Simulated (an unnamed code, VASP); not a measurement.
**SnO2 in VASP and in the unnamed code**

Contents of POSCAR:

```
SnO2
1.0
    4.7602164773      0.0000000000      0.0357016236
    0.0000000000      4.7602164773      0.0000000000
    0.0240042382      0.0000000000      3.2005650988
Sn O
2 4
Direct
    0.0000000000      0.0000000000      0.0000000000
    0.5000000000      0.5000000000      0.5000000000
    0.3058934984      0.3058934984      0.0000000000
    0.1941065016      0.8058934984      0.5000000000
    0.6941065016      0.6941065016      0.0000000000
    0.8058934984      0.1941065016      0.5000000000
```

The input INCAR.step1:

```
SYSTEM = SnO2
PREC = Accurate
ENCUT = 520
ISMEAR = 0
SIGMA = 0.05
LREAL = .FALSE.
LASPH = .TRUE.
NELM = 80
NBANDS = 35
GGA = PE
ALGO = Normal
EDIFF = 1E-4
LWAVE = .TRUE.
LCHARG = .FALSE.
```

Contents of INCAR.step2:

```
SYSTEM = SnO2
PREC = Accurate
ENCUT = 520
EDIFF = 1E-7
ISMEAR = 0
SIGMA = 0.05
LREAL = .FALSE.
LASPH = .TRUE.
NELM = 80
ALGO = Normal
ISIF = 2
LWAVE = .FALSE.
LCHARG = .TRUE.
METAGGA = R2SCAN
LMIXTAU = .TRUE.
LELF = .TRUE.
LVHAR = .TRUE.
NBANDS = 35
ISTART = 1
```

Contents of KPOINTS:

```
Automatic mesh
0
G
  6 6 8
  0 0 0
```

Input for the unnamed code:

```yaml
crystal:
  lattice:
    - [4.7602164794, 0.0, 0.0357016236]
    - [0.0, 4.7602164794, 0.0]
    - [0.0240042382, 0.0, 3.2005650981]
  atoms:
    - { symbol: Sn, position: [0.0, 0.0, 0.0] }
    - { symbol: Sn, position: [0.5, 0.5, 0.5] }
    - { symbol: O, position: [0.3058934983, 0.3058934983, 0.0] }
    - { symbol: O, position: [0.1941065017, 0.8058934983, 0.5] }
    - { symbol: O, position: [0.6941065017, 0.6941065017, 0.0] }
    - { symbol: O, position: [0.8058934983, 0.1941065017, 0.5] }
basis:
  ecutwfc: 500
kpoints:
  mp_grid: { grid: [6, 6, 8] }
hamiltonian:
  xc: r2scan
scf:
  occupations: { method: gaussian, width: 0.05 }
output:
  forces: true
  stress: true
  eigenvalues: true
```

Change from the starting cell: strain +0.0150 x Voigt [0, 0, 0, 0, 1, 0], atoms carried along.

Alike in both runs: task single point; functional r2SCAN; k mesh 6 × 6 × 8; occupations gaussian, width 0.05 eV; no spin polarisation.

|  | VASP | unnamed code |
| --- | --- | --- |
| version | VASP 6.6.1 | unnamed code |
| potentials or method | VASP PAW PBE potentials, release 64 (Sn_d, O) | scalar-relativistic, plane waves, PAW |
| plane-wave cutoff (eV) | 520 | 500 |
| valence electrons in the cell | 52 | 52 |

|  | VASP | unnamed code | unnamed code less VASP |
| --- | --- | --- | --- |
| gap on the k mesh at the Fermi level (eV) | 1.79 | 1.77 | -0.026 |
| least direct gap on the mesh (eV) | 1.79 | 1.77 | -0.026 |
| pressure (GPa) | 1.1 | 0.0 | -1.10 |
| traceless stress, the component that is largest in VASP (GPa) | -1.82 | -1.76 | +0.058 |
| rms of the force components (eV/Å) | 0.041 | 0.036 | -0.0055 |

VASP's potentials were made for PBE, not for r2SCAN. Atom by atom the forces differ by 0.014 eV/Å (rms over components). With one functional, cell and mesh, what is left measures potentials, basis and numerics.

Run times:

|  | VASP | unnamed code |
| --- | --- | --- |
| wall time | not given | 34 s |
| run on | 1 core | 1 thread |
| processor | Intel Xeon 8259CL | Arm Neoverse V1 |
| launch command | `mpirun -np 1 vasp_std > vasp.out` | `dft run input.yaml --threads 1 --pin off --max-ram 2560MiB --backend cpu --events-out ev --progress --plain --runs-dir out` |

Each run was timed once on a host shared with other jobs, which can slow it. A run may also have computed things that aren't shown. The unnamed code was a development build.
